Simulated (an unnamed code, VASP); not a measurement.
## Two plane-wave programs on CoO

The input INCAR:

```
SYSTEM = CoO
ALGO = Normal
EDIFF = 1E-6
ENCUT = 600
GGA = PS
GGA_COMPAT = .False.
ISIF = 2
ISMEAR = 0
ISPIN = 2
LASPH = .True.
LCHARG = .False.
LDAU = .True.
LDAUJ = 0 0
LDAUL = 2 -1
LDAUPRINT = 1
LDAUTYPE = 2
LDAUU = 7 0
LMAXMIX = 4
LORBIT = 11
LREAL = .False.
LWAVE = .False.
MAGMOM = 2.9 -2.9 -0.05 0.05
NBANDS = 27
NELM = 200
PREC = Accurate
SIGMA = 0.05
```

KPOINTS

```
k-points
0
Gamma
  8 8 8
  0 0 0
```

Contents of POSCAR:

```
CoO
1.0
    0.0000000000      3.0160008800      0.0000000000
    3.0160008800      0.0000000000      0.0000000000
    3.0160008800      3.0160008800     -4.2145007200
Co O
2 2
Direct
    0.0000000000      0.0000000000      0.0000000000
    0.0000000000      0.0000000000      0.5000000000
    0.5000000000      0.5000000000      0.5000000000
    0.5000000000      0.5000000000      0.0000000000
```

Input for the unnamed code:

```yaml
crystal:
  lattice:
    - [0.0, 3.01600088, 0.0]
    - [3.01600088, 0.0, 0.0]
    - [3.01600088, 3.01600088, -4.21450072]
  atoms:
    - { symbol: Co, position: [0.0, 0.0, 0.0], spin: 3.0 }
    - { symbol: O, position: [0.5, 0.5, 0.5] }
    - { symbol: Co, position: [0.0, 0.0, 0.5], spin: -3.0 }
    - { symbol: O, position: [0.5, 0.5, 0.0] }
basis:
  ecutwfc: 420
  ecutrho_ratio: 4
kpoints:
  mp_grid: { grid: [8, 8, 8] }
hamiltonian:
  xc: pbesol
  hubbard:
    sites:
      - { site: 0, l: d, u_eff: 7.0, starting_ns: [{ spin: up, occupation_matrix: s0up }, { spin: down, occupation_matrix: s0down }] }
      - { site: 2, l: d, u_eff: 7.0, starting_ns: [{ spin: up, occupation_matrix: s2up }, { spin: down, occupation_matrix: s2down }] }
    occupation_matrices:
      s0up:
        matrix:
          - [0.97, 0.0, 0.0, 0.0, 0.0]
          - [0.0, 0.97, 0.0, 0.0, 0.0]
          - [0.0, 0.0, 0.97, 0.0, 0.0]
          - [0.0, 0.0, 0.0, 0.97, 0.0]
          - [0.0, 0.0, 0.0, 0.0, 0.97]
      s0down:
        matrix:
          - [0.02, 0.0, 0.0, 0.0, 0.0]
          - [0.0, 0.02, 0.0, 0.0, 0.0]
          - [0.0, 0.0, 0.97, 0.0, 0.0]
          - [0.0, 0.0, 0.0, 0.97, 0.0]
          - [0.0, 0.0, 0.0, 0.0, 0.02]
      s2up:
        matrix:
          - [0.02, 0.0, 0.0, 0.0, 0.0]
          - [0.0, 0.02, 0.0, 0.0, 0.0]
          - [0.0, 0.0, 0.97, 0.0, 0.0]
          - [0.0, 0.0, 0.0, 0.97, 0.0]
          - [0.0, 0.0, 0.0, 0.0, 0.02]
      s2down:
        matrix:
          - [0.97, 0.0, 0.0, 0.0, 0.0]
          - [0.0, 0.97, 0.0, 0.0, 0.0]
          - [0.0, 0.0, 0.97, 0.0, 0.0]
          - [0.0, 0.0, 0.0, 0.97, 0.0]
          - [0.0, 0.0, 0.0, 0.0, 0.97]
    ns_hold: { iters: 10 }
scf:
  occupations: { method: gaussian, width: 0.05 }
  lower_state_search: "off"
  max_iter: 150
output:
  forces: true
  stress: true
  eigenvalues: true
  populations: true
  hubbard: { sites: [{ site: 0, l: d }, { site: 2, l: d }] }
  write_density: true
  write_potential: true
  elf: true
  volumetric_format: npy
magnetization:
  spin_polarized: true
```

Alike in both runs: task single point; functional PBEsol; k mesh 8 × 8 × 8; occupations gaussian, width 0.05 eV; collinear spin; Hubbard terms Co d U = 7.0 eV.

|  | VASP | unnamed code |
| --- | --- | --- |
| version | VASP 6.6.1 | unnamed code |
| potentials or method | VASP PAW PBE potentials, release 64 (Co, O) | scalar-relativistic, plane waves, PAW |
| plane-wave cutoff (eV) | 600 | 420 |
| valence electrons in the cell | 30 | 46 |

|  | VASP | unnamed code | unnamed code less VASP |
| --- | --- | --- | --- |
| gap on the k mesh at the Fermi level (eV) | 2.02 | 1.84 | -0.177 |
| least direct gap on the mesh (eV) | 3.41 | 3.65 | +0.234 |
| pressure (GPa) | -4.3 | 6.5 | +10.80 |
| net moment per atom (μB) | 0.00 | 0.00 | 0.000 |
| size of the moment on the site where the two differ most (μB) | 2.86 | 2.64 | -0.224 |

VASP's potentials were made for PBE, not for PBEsol. Site moments also hang on the region over which each program counts them. The programs project onto different local orbitals, so the same U acts differently, and such runs can settle in different states. VASP's potentials hold 30 valence electrons a cell and the unnamed code's 46, so a difference there can come from the potentials and not from the codes. The unnamed code's warnings: symmetry narrowed by occupation matrices.

Time and hardware:

- unnamed code: 31 s of wall time on 2 threads of an Arm Neoverse V1, started by `dft run input.yaml --threads 2 --pin off --max-ram 3072MiB --backend cpu --events-out ev --progress --plain --runs-dir out`.

Each time is that of a single run on a host shared with other jobs, which can slow it. A run may also have computed things that aren't shown. The unnamed code was a development build. These times show the scale of the cost.
